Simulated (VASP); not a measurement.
# CdC2 (I4/mmm) in VASP: a series of runs

The runs below take CdC2 through vibrations by perturbation theory, with PBE.

Everything below comes from runs of VASP 6.6.1. Logs are shortened: lines on timing, memory, paths and dates and some standing lists are left out, and cuts for length are marked.

## 1. The cell of the first run

It takes space group I4/mmm (No. 139, tetragonal). Conventional cell: a = 4.435 Å, b = 4.435 Å, c = 5.435 Å, α = 90.00°, β = 90.00°, γ = 90.00°. Within 2.8 Å of Cd (site symmetry 4/mmm) lie 2 C at 2.10 Å. C (site symmetry 4mm) has 1 C at 1.24 Å within 1.7 Å.

## 2. Vibrations by perturbation theory, PBE

Input file INCAR:

```
PREC = Accurate
ENCUT = 520
EDIFF = 1E-8
ISMEAR = 0
SIGMA = 0.01
LREAL = False
LASPH = True
NELM = 60
ALGO = Normal
ISIF = 2
LWAVE = False
LCHARG = False
GGA = PE
NBANDS = 17
IBRION = 8
NSW = 1
LEPSILON = True
```

Input file KPOINTS:

```
regular mesh
0
Gamma
  8 8 8
```

Input file POSCAR:

```
CdC2
1.0
   -2.2175080081      2.2175080081      2.7173320875
    2.2175080081     -2.2175080081      2.7173320875
    2.2175080081      2.2175080081     -2.7173320875
Cd C
1 2
Direct
    0.0000000000      0.0000000000      0.0000000000
    0.6142504247      0.6142504247      0.0000000000
    0.3857495753      0.3857495753      0.0000000000
```

Potentials or basis: VASP PAW PBE potentials, release 64 (Cd, C).

Started as:

```bash
> cat potpaw_PBE.64/Cd/POTCAR potpaw_PBE.64/C/POTCAR > POTCAR
> mpirun -np 1 vasp_std > vasp.out
```

OUTCAR:

```text
PREC = Accurate
   ENCUT = 520
   EDIFF = 1E-8
   ISMEAR = 0
   LREAL = False
   LASPH = True
   NELM = 60
   ISIF = 2
   GGA = PE
   IBRION = 8
   NSW = 1
   LEPSILON = True

 ion  position               nearest neighbor table
   1  0.000  0.000  0.000-   2 2.10   3 2.10
   2  0.614  0.614  0.000-   3 1.24   1 2.10
   3  0.386  0.386  0.000-   2 1.24   1 2.10

  LATTYP: Found a body centered tetragonal cell.
 ALAT       =     4.4350160162
 C/A-ratio  =     1.2253989963

  Lattice vectors:

 A1 = (  -2.2175080081,   2.2175080081,   2.7173320875)
 A2 = (   2.2175080081,  -2.2175080081,   2.7173320875)
 A3 = (   2.2175080081,   2.2175080081,  -2.7173320875)

Analysis of symmetry for initial positions (statically):
=====================================================================
 Subroutine PRICEL returns:
 Original cell was already a primitive cell.

 Routine SETGRP: Setting up the symmetry group for a
 body centered tetragonal supercell.

 Subroutine GETGRP returns: Found 16 space group operations
 (whereof 16 operations were pure point group operations)
 out of a pool of 16 trial point group operations.

The static configuration has the point symmetry D_4h.

Analysis of symmetry for dynamics (positions and initial velocities):
=====================================================================
 Subroutine PRICEL returns:
 Original cell was already a primitive cell.

 Routine SETGRP: Setting up the symmetry group for a
 body centered tetragonal supercell.

 Subroutine GETGRP returns: Found 16 space group operations
 (whereof 16 operations were pure point group operations)
 out of a pool of 16 trial point group operations.

The dynamic configuration has the point symmetry D_4h.

 Subroutine INISYM returns: Found 16 space group operations
 (whereof 16 operations are pure point group operations),
 and found     1 'primitive' translations

----------------------------------------------------------------------------------------

                                     Primitive cell

  volume of cell :      53.4482

  direct lattice vectors                    reciprocal lattice vectors
    -2.217508008  2.217508008  2.717332087     0.000000000  0.225478329  0.184004010
     2.217508008 -2.217508008  2.717332087     0.225478329  0.000000000  0.184004010
     2.217508008  2.217508008 -2.717332087     0.225478329  0.225478329  0.000000000

  length of vectors
     4.149527347  4.149527347  4.149527347     0.291029126  0.291029126  0.318874511

  position of ions in fractional coordinates (direct lattice)
     0.000000000  0.000000000  0.000000000
     0.614250425  0.614250425  0.000000000
     0.385749575  0.385749575  0.000000000

  ion indices of the primitive-cell ions
   primitive index   ion index
                 1           1
                 2           2
                 3           3

----------------------------------------------------------------------------------------

 KPOINTS: regular mesh

Automatic generation of k-mesh.
 Grid dimensions read from file:
 generate k-points for:    8    8    8

[... 652 lines left out ...]
     0.00000 -0.00001  0.00000           (  0.00000  0.00002  0.00000)
     0.00000 -0.00000  0.00127           (  0.00000  0.00000  0.00002)

 PIEZOELECTRIC TENSOR FIELD DIRECTION 3  (C/m^2)
 -----------------------------------------------------------------------------
    -0.00000  0.00000  0.00000
     0.00000 -0.00000  0.00000
     0.00000 -0.00000  0.00038

--------------------------------------- Ionic step        4  -------------------------------------------

------------------------ aborting loop because EDIFF is reached ----------------------------------------

[... ionic steps 5 to 5 ...]

--------------------------------------- Ionic step        6  -------------------------------------------

------------------------ aborting loop because EDIFF is reached ----------------------------------------

--------------------------------------- Ionic step        7  -------------------------------------------

------------------------ aborting loop because EDIFF is reached ----------------------------------------

[... ionic steps 8 to 8 ...]

--------------------------------------- Ionic step        9  -------------------------------------------

 Free energy of the ion-electron system (eV)
  ---------------------------------------------------
  ---------------------------------------------------
  free energy    TOTEN  =        -0.13732918 eV

  energy without entropy =       -0.13732918

------------------------ aborting loop because EDIFF is reached ----------------------------------------

 INTERNAL STRAIN TENSOR  FOR ION    2  DIRECTION 3   (eV/Angst):
 -----------------------------------------------------------------------------
     0.21553  0.00000  0.00000
     0.00000  0.21553 -0.00000
     0.00000 -0.00000-77.28200

 MACROSCOPIC STATIC DIELECTRIC TENSOR (including local field effects in DFT)
 ------------------------------------------------------
           3.667784     0.000000     0.000000
           0.000000     3.667784     0.000000
          -0.000000     0.000000     5.230023
 ------------------------------------------------------

 PIEZOELECTRIC TENSOR (including local field effects)  for field in x, y, z        (e  Angst)
          XX          YY          ZZ          XY          YZ          ZX
  --------------------------------------------------------------------------------
  x     0.00000     0.00000     0.00000     0.00000     0.00000     0.00000
  y     0.00000     0.00000     0.00000     0.00000     0.00000     0.00000
  z     0.00000     0.00000     0.00000     0.00000     0.00000     0.00000

 PIEZOELECTRIC TENSOR (including local field effects)  for field in x, y, z        (C/m^2)
          XX          YY          ZZ          XY          YZ          ZX
  --------------------------------------------------------------------------------
  x     0.00000     0.00000     0.00000     0.00000     0.00000     0.00000
  y     0.00000     0.00000     0.00000     0.00000     0.00000     0.00000
  z     0.00000     0.00000     0.00000     0.00000     0.00000     0.00000

 BORN EFFECTIVE CHARGES (including local field effects) (in |e|, cummulative output)
 ---------------------------------------------------------------------------------
 ion    1
    1     2.16373     0.00000     0.00000
    2    -0.00000     2.16373     0.00000
    3     0.00000     0.00000     2.10915
 ion    2
    1    -1.08187     0.00000     0.00000
    2     0.00000    -1.08187     0.00000
    3     0.00000     0.00000    -1.05457
 ion    3
    1    -1.08187     0.00000     0.00000
    2    -0.00000    -1.08187     0.00000
    3     0.00000     0.00000    -1.05457

 INTERNAL STRAIN TENSOR FOR ION    3 for displacements in x,y,z  (eV/Angst):
          X           Y           Z          XY          YZ          ZX
  --------------------------------------------------------------------------------
  x     0.00000     0.00000     0.00000     0.00000     0.00000    -0.91480
  y     0.00000     0.00000     0.00000     0.00000    -1.28177     0.00000
  z    -0.21553    -0.21553    77.28200     0.00000     0.00000     0.00000

 SECOND DERIVATIVES (NOT SYMMETRIZED)
 ------------------------------------
               1X          1Y          1Z          2X          2Y          2Z          3X          3Y          3Z
  1X     0.346021    0.000000    0.000000   -0.173010    0.000000    0.000000   -0.173010    0.000000    0.000000
  1Y     0.000000    0.346021    0.000000    0.000000   -0.173010    0.000000    0.000000   -0.173010    0.000000
  1Z     0.000000   -0.000000  -22.696205    0.000000    0.000000   11.348103    0.000000    0.000000   11.348103
  2X    -0.146877    0.000000    0.000000   -1.901707    0.000000    0.000000    2.048584    0.000000    0.000000
  2Y     0.000000   -0.146877    0.000000    0.000000   -1.901707    0.000000    0.000000    2.048584    0.000000
  2Z     0.000000   -0.000000   11.356551    0.000000    0.000000  -96.185997    0.000000    0.000000   84.829446
  3X    -0.146877    0.000000    0.000000    2.048584    0.000000    0.000000   -1.901707    0.000000    0.000000
  3Y     0.000000   -0.146877    0.000000    0.000000    2.048584    0.000000    0.000000   -1.901707    0.000000
  3Z     0.000000   -0.000000   11.356551    0.000000    0.000000   84.829446    0.000000    0.000000  -96.185997

 Eigenvectors and eigenvalues of the dynamical matrix
 ----------------------------------------------------

   1 f  =   60.690254 THz   381.328113 2PiTHz 2024.408970 cm-1   250.994610 meV
             X         Y         Z           dx          dy          dz
      0.000000  0.000000  0.000000     0.000000    0.000000    0.000000
      0.000000  0.000000  3.338245    -0.000000   -0.000000   -0.707107
      0.000000  0.000000  2.096419     0.000000    0.000000    0.707107
[... 43 lines left out ...]
   9 f/i=    1.935198 THz    12.159210 2PiTHz   64.551271 cm-1     8.003334 meV
             X         Y         Z           dx          dy          dz
      0.000000  0.000000  0.000000    -0.449034   -0.010554    0.000000
      0.000000  0.000000  3.338245     0.631592    0.014845    0.000000
      0.000000  0.000000  2.096419     0.631592    0.014845    0.000000

--------------------------------------------------------------------------------------------------------

 MACROSCOPIC STATIC DIELECTRIC TENSOR IONIC CONTRIBUTION
 ------------------------------------------------------
          -0.000000     0.000000    -0.000000
          -0.000000    -0.000000    -0.000000
          -0.000000    -0.000000     0.663415
 ------------------------------------------------------

 ELASTIC MODULI CONTR FROM IONIC RELAXATION (kBar)
 Direction    XX          YY          ZZ          XY          YZ          ZX
 --------------------------------------------------------------------------------
 XX          -0.0154     -0.0154      5.5166      0.0000     -0.0000     -0.0000
 YY          -0.0154     -0.0154      5.5166      0.0000     -0.0000     -0.0000
 ZZ           5.5166      5.5166  -1978.1013      0.0000      0.0000      0.0000
 XY           0.0000      0.0000      0.0000      0.0000      0.0000      0.0000
 YZ          -0.0000     -0.0000      0.0000      0.0000    -24.9343      0.0000
 ZX          -0.0000     -0.0000      0.0000      0.0000      0.0000    -12.7009
 --------------------------------------------------------------------------------

 PIEZOELECTRIC TENSOR IONIC CONTR  for field in x, y, z        (C/m^2)
          XX          YY          ZZ          XY          YZ          ZX
  --------------------------------------------------------------------------------
  x     0.00000     0.00000    -0.00000     0.00000     0.00000     0.00000
  y     0.00000     0.00000    -0.00000     0.00000    -0.00000    -0.00000
  z    -0.00000    -0.00000     0.00000     0.00000     0.00000    -0.00000
```

Wall time 12 min (1 thread of Intel Xeon Platinum 8259CL at 2.50GHz (Skylake/Cascade Lake), shared host); peak memory 0.45 GiB.

Results:

- Electronic dielectric tensor (diagonal): 3.67, 3.67, 5.23
- Born charges (mean of the diagonal): Cd +2.15; C -1.07 e
- Highest phonon frequency at Γ: 2024 cm⁻¹
- Most unstable mode: 65i cm⁻¹

Phonon frequencies in cm⁻¹ (negative: imaginary):
```csv
q point,frequencies
"(0.000, 0.000, 0.000)",-65 -65 0 2 2 299 299 559 2024
```

Electronic dielectric tensor:
```
3.67 0.00 0.00
0.00 3.67 0.00
0.00 0.00 5.23
```

Born effective charge tensors (e):
atom 1, Cd
```
2.16 0.00 0.00
0.00 2.16 0.00
0.00 0.00 2.11
```
atom 2, C
```
-1.08  0.00  0.00
 0.00 -1.08  0.00
 0.00  0.00 -1.05
```
atom 3, C
```
-1.08  0.00  0.00
 0.00 -1.08  0.00
 0.00  0.00 -1.05
```

Caveat: some modes are imaginary.

## 3. Vibrations by perturbation theory, PBE

This run uses another cell than the first one, of 16.19 Å³/atom.

Input file INCAR:

```
PREC     = Accurate       # precision mode
ENCUT    = 520            # plane-wave cutoff, eV
EDIFF    = 1E-8           # SCF threshold, eV
ISMEAR   = 0              # smearing method
SIGMA    = 0.01           # smearing width, eV
LREAL    = False          # projectors in reciprocal space
LASPH    = True           # aspherical terms in the spheres
NELM     = 80             # most SCF steps
ALGO     = Normal         # electronic algorithm
ISIF     = 2              # what is computed and relaxed
LWAVE    = False          # write WAVECAR
LCHARG   = False          # write CHGCAR
GGA      = PE             # functional
NBANDS   = 17             # bands
IBRION   = 8              # ionic algorithm
NSW      = 1              # ionic steps
LEPSILON = True           # dielectric tensor by DFPT
```

Input file KPOINTS:

```
Automatic mesh
0
Gamma
  8 8 8
```

Input file POSCAR:

```
CdC2
1.0
   -2.1084612899      2.1084612899      2.7305538051
    2.1084612899     -2.1084612899      2.7305538051
    2.1084612899      2.1084612899     -2.7305538051
Cd C
1 2
Direct
    0.0000000000      0.0000000000      0.0000000000
    0.6138300404      0.6138300404      0.0000000000
    0.3861699596      0.3861699596      0.0000000000
```

Potentials or basis: VASP PAW PBE potentials, release 64 (Cd, C).

Started as:

```bash
> cat potpaw_PBE.64/Cd/POTCAR potpaw_PBE.64/C/POTCAR > POTCAR
> mpirun -np 1 vasp_std > vasp.out
```

OUTCAR:

```text
PREC = Accurate
   ENCUT = 520
   EDIFF = 1E-8
   ISMEAR = 0
   LREAL = False
   LASPH = True
   NELM = 80
   ISIF = 2
   GGA = PE
   IBRION = 8
   NSW = 1
   LEPSILON = True

 ion  position               nearest neighbor table
   1  0.000  0.000  0.000-   2 2.11   3 2.11
   2  0.614  0.614  0.000-   3 1.24   1 2.11
   3  0.386  0.386  0.000-   2 1.24   1 2.11

  LATTYP: Found a body centered tetragonal cell.
 ALAT       =     4.2169225798
 C/A-ratio  =     1.2950457370
[... 873 lines left out ...]
   9 f/i=    3.043066 THz    19.120148 2PiTHz  101.505758 cm-1    12.585104 meV
             X         Y         Z           dx          dy          dz
      0.000000  0.000000  0.000000    -0.005777   -0.411786    0.000000
      0.000000  0.000000  3.352192     0.009040    0.644296    0.000000
      0.000000  0.000000  2.108916     0.009040    0.644296    0.000000

--------------------------------------------------------------------------------------------------------

 MACROSCOPIC STATIC DIELECTRIC TENSOR IONIC CONTRIBUTION
 ------------------------------------------------------
          -0.000000     0.000000     0.000000
           0.000000     0.000000    -0.000000
           0.000000    -0.000000     0.719685
 ------------------------------------------------------

 ELASTIC MODULI CONTR FROM IONIC RELAXATION (kBar)
 Direction    XX          YY          ZZ          XY          YZ          ZX
 --------------------------------------------------------------------------------
 XX          -0.0561     -0.0561     11.0952      0.0000     -0.0000     -0.0000
 YY          -0.0561     -0.0561     11.0952      0.0000     -0.0000     -0.0000
 ZZ          11.0952     11.0952  -2194.2015      0.0000      0.0000      0.0000
 XY           0.0000      0.0000      0.0000      0.0000      0.0000      0.0000
 YZ          -0.0000     -0.0000      0.0000      0.0000    -38.2689     -0.0000
 ZX          -0.0000     -0.0000      0.0000      0.0000     -0.0000    -19.5280
 --------------------------------------------------------------------------------

 PIEZOELECTRIC TENSOR IONIC CONTR  for field in x, y, z        (C/m^2)
          XX          YY          ZZ          XY          YZ          ZX
  --------------------------------------------------------------------------------
  x    -0.00000    -0.00000     0.00000     0.00000    -0.00000     0.00000
  y     0.00000     0.00000    -0.00000     0.00000     0.00000    -0.00000
  z    -0.00000    -0.00000     0.00000     0.00000     0.00000    -0.00000
```

OSZICAR:

```text
N       E                     dE             d eps       ncg     rms          rms(c)
DAV:   1     0.111294560133E+03    0.11129E+03   -0.10473E+04  2038   0.110E+03
DAV:   2    -0.142030245317E+02   -0.12550E+03   -0.11902E+03  2338   0.266E+02
DAV:   3    -0.196739860879E+02   -0.54710E+01   -0.54408E+01  2271   0.580E+01
DAV:   4    -0.197147355459E+02   -0.40749E-01   -0.40726E-01  2445   0.536E+00
[... 186 lines left out ...]
RMM:  10    -0.137117788139E+00    0.89221E-07   -0.67993E-09  3262   0.199E-04    0.224E-05
RMM:  11    -0.137117833491E+00   -0.45352E-07   -0.11048E-08  3313   0.523E-05    0.938E-06
RMM:  12    -0.137117798515E+00    0.34976E-07    0.28941E-08  3254   0.466E-05    0.223E-06
RMM:  13    -0.137117796922E+00    0.15931E-08    0.23170E-08  3257   0.285E-05    0.759E-07
 Linear response finished
```

stdout:

```text
POSCAR found type information on POSCAR CdC
 POSCAR found :  2 types and       3 ions
 scaLAPACK will be used
 LDA part: xc-table for (Slater+PW92), standard interpolation
 POSCAR, INCAR and KPOINTS ok, starting setup
 FFT: planning ... GRIDC
 FFT: planning ... GRID_SOFT
 FFT: planning ... GRID
 WAVECAR not read
[... 32 lines left out ...]
 first order change of Fermi-energy   0.10855E-03
 force on displaced ion       1 direction 3 :   0.000   0.000 -21.464
 Born effective charge ion    1 direction 3 :   0.000   0.000   2.035
 Linear response progress:
 first order change of Fermi-energy  -0.10080E-02
 force on displaced ion       2 direction 1 :  -1.957  -0.000  -0.002
 Born effective charge ion    2 direction 1 :  -1.181   0.000   0.000
 Linear response progress:
 first order change of Fermi-energy   0.47466E+01
 force on displaced ion       2 direction 3 :   0.000   0.000 -95.013
 Born effective charge ion    2 direction 3 :   0.000   0.000  -1.016
 Born effective charges drift removed
 Linear response finished
```

Wall time 12 min (1 thread of Oxide Virtual Turin-like, shared host); peak memory 0.38 GiB.

Results:

| Quantity | Value |
| --- | --- |
| Electronic dielectric tensor (diagonal) | 4.06, 4.06, 5.52 |
| Born charges (mean of the diagonal) | Cd +2.25; C -1.13 e |
| Highest phonon frequency at Γ | 2015 cm⁻¹ |
| Most unstable mode | 102i cm⁻¹ |

Phonon frequencies in cm⁻¹ (negative: imaginary):
```
              q point                       frequencies
(0.000, 0.000, 0.000)  -102 -102 0 1 1 312 312 543 2015
```

Electronic dielectric tensor:
```
4.06 0.00 0.00
0.00 4.06 0.00
0.00 0.00 5.52
```

Born effective charge tensors (e):
atom 1, Cd
```
2.36 0.00 0.00
0.00 2.36 0.00
0.00 0.00 2.04
```
atom 2, C
```
-1.18  0.00  0.00
 0.00 -1.18  0.00
 0.00  0.00 -1.02
```
atom 3, C
```
-1.18  0.00  0.00
 0.00 -1.18  0.00
 0.00  0.00 -1.02
```

Caveat: the cell stands under pressure or tension, which shifts response properties; some modes are imaginary.
